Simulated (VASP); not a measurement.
A run of VASP 6.6.1 is set up as follows.

File INCAR:

```
SYSTEM = SiS5
PREC = Accurate
ENCUT = 520
EDIFF = 1E-7
ISMEAR = 0
SIGMA = 0.1
LREAL = .FALSE.
LASPH = .TRUE.
NELM = 60
ALGO = Normal
ISIF = 2
LWAVE = .FALSE.
LCHARG = .FALSE.
GGA = PE
NBANDS = 26
```

File KPOINTS:

```
Automatic mesh
0
G
  8 8 8
  0 0 0
```

File POSCAR:

```
SiS5
1.0
    0.0000000000      4.3907132206      4.3907132206
    4.3907132206      0.0000000000      4.3907132206
    4.3907132206      4.3907132206      0.0000000000
Si S
1 5
Direct
    0.7500000000      0.7500000000      0.7500000000
    0.6112077322      0.1663768033      0.6112077322
    0.6112077322      0.6112077322      0.6112077322
    0.1663768033      0.6112077322      0.6112077322
    0.6112077322      0.6112077322      0.1663768033
    0.2500000000      0.2500000000      0.2500000000
```

Potentials or basis: VASP PAW PBE potentials, release 64 (Si, S).

Run with:

```console
$ cat potpaw_PBE.64/Si/POTCAR potpaw_PBE.64/S/POTCAR > POTCAR
$ mpirun -np 1 vasp_std > vasp.out
```

Estimate the largest force.

0.042 eV/Å.

Predict the band gap on the k mesh.

zero (bands 17 and 18 overlap by 0.52 eV).

What does it give for the pressure?

-0.1 GPa.

Forces in eV/Å, atoms in the order of the input:
```
Si   0.000  0.000  0.000
S   -0.024  0.024 -0.024
S    0.024  0.024  0.024
S    0.024 -0.024 -0.024
S   -0.024 -0.024  0.024
S    0.000  0.000  0.000
```

Cost: the PBE single point behind this (6 atoms in its input) took 2.2 min (wall time) on one MPI rank of Intel Xeon 8481C. The host was shared with other jobs.
